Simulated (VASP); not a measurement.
# NaCl (Fm-3m) in VASP: further runs, part 2 of 2

VASP 6.6.1. Earlier steps stand in the parts before.

## (3) Single point, TPSS

Input file INCAR:

```
METAGGA = TPSS
ISMEAR = 0
SIGMA = 0.03
LWAVE = False
LCHARG = False
ISIF = 2
PREC = Accurate
LASPH = True
LREAL = False
ALGO = Normal
EDIFF = 1E-7
NELM = 120
GGA_COMPAT = False
ENCUT = 650
EFERMI = MIDGAP
LMIXTAU = True
```

Input file KPOINTS:

```
Automatic mesh
0
Gamma
  13 13 13
  0 0 0
```

Input file POSCAR:

```
NaCl
1.0
    0.0000000000      2.7940632177      2.7940632177
    2.7940632177      0.0000000000      2.7940632177
    2.7940632177      2.7940632177      0.0000000000
Cl Na
1 1
Direct
    0.5000000000      0.5000000000      0.5000000000
    0.0000000000      0.0000000000      0.0000000000
```

Potentials or basis: VASP PAW PBE potentials, release 64 (Cl, Na_pv).

Command:

```sh
cat potpaw_PBE.64/Cl/POTCAR potpaw_PBE.64/Na_pv/POTCAR > POTCAR
mpirun -np 1 vasp_std > vasp.out
```

OUTCAR:

```text
METAGGA = TPSS
   ISMEAR = 0
   ISIF = 2
   PREC = Accurate
   LASPH = True
   LREAL = False
   EDIFF = 1E-7
   NELM = 120
   ENCUT = 650
   EFERMI = MIDGAP

 ion  position               nearest neighbor table
   1  0.500  0.500  0.500-
   2  0.000  0.000  0.000-

  LATTYP: Found a face centered cubic cell.
 ALAT       =     5.5881264354

  Lattice vectors:

 A1 = (   0.0000000000,   2.7940632177,   2.7940632177)
 A2 = (   2.7940632177,   0.0000000000,   2.7940632177)
 A3 = (   2.7940632177,   2.7940632177,   0.0000000000)

Analysis of symmetry for initial positions (statically):
=====================================================================
 Subroutine PRICEL returns:
 Original cell was already a primitive cell.

 Routine SETGRP: Setting up the symmetry group for a
 face centered cubic supercell.

 Subroutine GETGRP returns: Found 48 space group operations
 (whereof 48 operations were pure point group operations)
 out of a pool of 48 trial point group operations.

The static configuration has the point symmetry O_h .

Analysis of symmetry for dynamics (positions and initial velocities):
=====================================================================
 Subroutine PRICEL returns:
 Original cell was already a primitive cell.

 Routine SETGRP: Setting up the symmetry group for a
 face centered cubic supercell.

 Subroutine GETGRP returns: Found 48 space group operations
 (whereof 48 operations were pure point group operations)
 out of a pool of 48 trial point group operations.

The dynamic configuration has the point symmetry O_h .

 Subroutine INISYM returns: Found 48 space group operations
 (whereof 48 operations are pure point group operations),
 and found     1 'primitive' translations

----------------------------------------------------------------------------------------

                                     Primitive cell

  volume of cell :      43.6253

  direct lattice vectors                    reciprocal lattice vectors
     0.000000000  2.794063218  2.794063218    -0.178950854  0.178950854  0.178950854
     2.794063218  0.000000000  2.794063218     0.178950854 -0.178950854  0.178950854
     2.794063218  2.794063218  0.000000000     0.178950854  0.178950854 -0.178950854

  length of vectors
     3.951402097  3.951402097  3.951402097     0.309951972  0.309951972  0.309951972

  position of ions in fractional coordinates (direct lattice)
     0.500000000  0.500000000  0.500000000
     0.000000000  0.000000000  0.000000000

  ion indices of the primitive-cell ions
   primitive index   ion index
                 1           1
                 2           2

----------------------------------------------------------------------------------------

 KPOINTS: Automatic mesh

Automatic generation of k-mesh.
 Grid dimensions read from file:
 generate k-points for:   13   13   13

 Generating k-lattice:

  Cartesian coordinates                     Fractional coordinates (reciprocal lattice)
[... 22 lines left out ...]
  0.384615  0.000000  0.000000      8.000000
[... 16 lines left out ...]
  0.384615  0.153846  0.000000     24.000000
  0.461538  0.153846  0.000000     24.000000
 [... further k-points ...]
   k-points           NKPTS =     84   k-points in BZ     NKDIM =     84   number of bands    NBANDS=     11
   number of dos      NEDOS =    301   number of ions     NIONS =      2
   total plane-waves  NPLWV =  46656
   dimension x,y,z NGX =    36 NGY =   36 NGZ =   36
   dimension x,y,z NGXF=    72 NGYF=   72 NGZF=   72
   ions per type =               1   1
   NGX,Y,Z   is equivalent  to a cutoff of  15.15, 15.15, 15.15 a.u.
   NGXF,Y,Z  is equivalent  to a cutoff of  30.29, 30.29, 30.29 a.u.
 SYSTEM =  unknown system
   PREC   = accura    normal or accurate (medium, high low for compatibility)
   ISTART =      0    job   : 0-new  1-cont  2-samecut
   ICHARG =      2    charge: 1-file 2-atom 10-const
   ISPIN  =      1    spin polarized calculation?
   LNONCOLLINEAR =      F non collinear calculations
   LSORBIT =      F    spin-orbit coupling
   LASPH  =      T    aspherical Exc in radial PAW
   ENCUT  =  650.0 eV  47.77 Ry    6.91 a.u.   8.21  8.21  8.21*2*pi/ulx,y,z
   NELM   =    120;   NELMIN=  2; NELMDL= -5     # of ELM steps
   EDIFF  = 0.1E-06   stopping-criterion for ELM
   LREAL  =      F    real-space projection
   EDIFFG = 0.1E-05   stopping-criterion for IOM
   NSW    =      0    number of steps for IOM
   IBRION =     -1    ionic relax: 0-MD 1-quasi-New 2-CG
   NFREE  =      0    steps in history (QN), initial steepest desc. (CG)
   ISIF   =      2    stress and relaxation
   ISYM   =      2    0-nonsym 1-usesym 2-fastsym
   POTIM  = 0.5000    time-step for ionic-motion
   TEBEG  =    0.0;   TEEND  =   0.0 temperature during run

   SCALEE = 1.0000    scale energy and forces
   PSTRESS=    0.0 pullay stress
   NELECT =      14.0000    total number of electrons
   NUPDOWN=      -1.0000    fix difference up-down
   EMIN   =  10.00;   EMAX   =-10.00  energy-range for DOS
   EFERMI =   0.00;   METHOD = MIDGAP
   ISMEAR =     0;   SIGMA  =   0.03  broadening in eV -4-tet -1-fermi 0-gaus
   EFERMI_NEDOS =   21; number of points for ismear=-14 and -15
   IALGO  =     38    algorithm
   IMIX   =      4    mixing-type and parameters
     AMIX     =   0.40;   BMIX     =  1.00
     AMIX_MAG =   1.60;   BMIX_MAG =  1.00
  volume/ion in A,a.u.               =      21.81       147.20
  Fermi-wavevector in a.u.,A,eV,Ry     =   1.120825  2.118053 17.092312  1.256249
  Thomas-Fermi vector in A             =   2.257475
   LORBIT       =      0    0 simple, 1 ext, 2 COOP (PROOUT), +10 PAW based schemes
   METAGGA = TPSS    functional components
   LHFCALC =     F    Hartree Fock is set to
   AEXX    =    0.0000 exact exchange contribution
   IVDW    =     0    specifies the selected vdW correction
   LEPSILON=     F    determine dielectric tensor
   LRPA    =     F    only Hartree local field effects (RPA)

   CSHIFT  =0.1000    complex shift for real part using Kramers Kronig

   OMEGAMAX=  -1.0    maximum frequency
 non-spin polarized calculation
 Gauss-broadening in eV      SIGMA  =   0.03
  energy-cutoff  :      650.00
  volume of cell :       43.63
 maximum number of plane-waves:      1655
 NGX is ok and might be reduce to    36

 number of electron      13.9999995 magnetization

 Free energy of the ion-electron system (eV)
  ---------------------------------------------------
  ext. energy  EPLUGINS =         0.00000000
  ---------------------------------------------------
  free energy    TOTEN  =       -15.90151304 eV

  energy without entropy =      -15.90151304  energy(sigma->0) =      -15.90151304

 E-fermi :   2.0533     XC(G=0):  -8.4172

 val. band max:       -0.7239573495   @ k =   0.0000   0.0000   0.0000
 cond. band min:       4.8304727148   @ k =   0.0000   0.0000   0.0000
 fundamental gap:      5.5544300643
 Fermi energy:         2.0532576826

 k-point     1 :       0.0000    0.0000    0.0000
  band No.  band energies     occupation
      1     -21.6580      2.00000
      2     -21.6580      2.00000
      3     -21.6580      2.00000
      4     -13.7273      2.00000
      5      -0.7240      2.00000
      6      -0.7240      2.00000
      7      -0.7240      2.00000
      8       4.8305      0.00000
      9      10.7136      0.00000
     10      10.7136      0.00000
     11      10.7136      0.00000
[... 309 lines left out ...]
 k-point    24 :       0.4615    0.1538    0.0000
  band No.  band energies     occupation
      1     -21.6853      2.00000
      2     -21.6628      2.00000
      3     -21.6617      2.00000
      4     -13.3713      2.00000
      5      -2.4815      2.00000
      6      -1.2380      2.00000
      7      -1.0837      2.00000
      8       7.3889      0.00000
      9       9.6622      0.00000
     10      10.0086      0.00000
     11      11.2376      0.00000

 [... further k-points ...]

------------------------ aborting loop because EDIFF is reached ----------------------------------------

  FORCE on cell =-STRESS in cart. coord.  units (eV):
  Direction    XX          YY          ZZ          XY          YZ          ZX
  --------------------------------------------------------------------------------------
  -------------------------------------------------------------------------------------
  Total        0.3209092      0.3209092      0.3209092     -0.0000000     -0.0000000      0.0000000
  in kB       11.7856642     11.7856642     11.7856642     -0.0000000     -0.0000000      0.0000000
  external PRESSURE =      11.7856642 kB  Pullay stress =       0.0000000 kB

 VOLUME and BASIS-vectors are now :
 -----------------------------------------------------------------------------
  energy-cutoff  :      650.00
  volume of cell :       43.63
      direct lattice vectors                 reciprocal lattice vectors
     0.000000000  2.794063218  2.794063218    -0.178950854  0.178950854  0.178950854
     2.794063218  0.000000000  2.794063218     0.178950854 -0.178950854  0.178950854
     2.794063218  2.794063218  0.000000000     0.178950854  0.178950854 -0.178950854

 POSITION                                       TOTAL-FORCE (eV/Angst)
 -----------------------------------------------------------------------------------
      2.79406      2.79406      2.79406         0.000000      0.000000      0.000000
      0.00000      0.00000      0.00000        -0.000000     -0.000000     -0.000000
 -----------------------------------------------------------------------------------
    total drift:                                0.000000      0.000000      0.000000

  FREE ENERGIE OF THE ION-ELECTRON SYSTEM (eV)
  ---------------------------------------------------
  free  energy   TOTEN  =       -15.9015130394 eV

  energy  without entropy=      -15.9015130394  energy(sigma->0) =      -15.90151304
```

OSZICAR:

```text
N       E                     dE             d eps       ncg     rms          rms(c)
DAV:   1     0.106710620081E+03    0.10671E+03   -0.88396E+03  1848   0.164E+03
DAV:   2    -0.178129190760E+01   -0.10849E+03   -0.10018E+03  2055   0.339E+02
DAV:   3    -0.123592027937E+02   -0.10578E+02   -0.10224E+02  2251   0.107E+02
DAV:   4    -0.126227606374E+02   -0.26356E+00   -0.26327E+00  2186   0.176E+01
DAV:   5    -0.126280512849E+02   -0.52906E-02   -0.52901E-02  2404   0.264E+00    0.305E+00
DAV:   6    -0.157339510814E+02   -0.31059E+01   -0.41309E+00  1860   0.340E+01    0.128E+00
DAV:   7    -0.157357252411E+02   -0.17742E-02   -0.50510E-01  2145   0.122E+01    0.761E-01
DAV:   8    -0.158877919559E+02   -0.15207E+00   -0.16660E-01  1956   0.547E+00    0.736E-01
DAV:   9    -0.158935692487E+02   -0.57773E-02   -0.66160E-03  2097   0.115E+00    0.632E-01
DAV:  10    -0.158982371861E+02   -0.46679E-02   -0.12714E-02  1878   0.135E+00    0.138E-01
DAV:  11    -0.159014191260E+02   -0.31819E-02   -0.34136E-03  2076   0.528E-01    0.133E-01
DAV:  12    -0.159007407613E+02    0.67836E-03   -0.29963E-04  2076   0.272E-01    0.721E-02
DAV:  13    -0.159014731367E+02   -0.73238E-03   -0.29600E-04  1923   0.202E-01    0.446E-02
DAV:  14    -0.159015090163E+02   -0.35880E-04   -0.24120E-05  2025   0.679E-02    0.312E-02
DAV:  15    -0.159015066349E+02    0.23814E-05   -0.72423E-06  2196   0.361E-02    0.656E-03
DAV:  16    -0.159015126925E+02   -0.60576E-05   -0.33168E-06  1890   0.277E-02    0.133E-03
DAV:  17    -0.159015129693E+02   -0.27683E-06   -0.55635E-07  2040   0.915E-03    0.571E-04
DAV:  18    -0.159015130394E+02   -0.70053E-07   -0.10052E-07  1885   0.542E-03
   1 F= -.15901513E+02 E0= -.15901513E+02  d E =0.000000E+00
```

It took 5.4 min on 1 thread of Intel Xeon Platinum 8259CL at 2.50GHz (Skylake/Cascade Lake), shared host; peak memory 0.24 GiB.

What came out:

```
Free energy            : -15.9015 eV
Pressure               : 1.2 GPa
Band gap on the k mesh : 5.55 eV
```

Caveat: the PAW data sets were made with another functional, which shifts forces and pressure a little; an odd mesh through Γ misses points on the zone boundary, where band edges can lie.
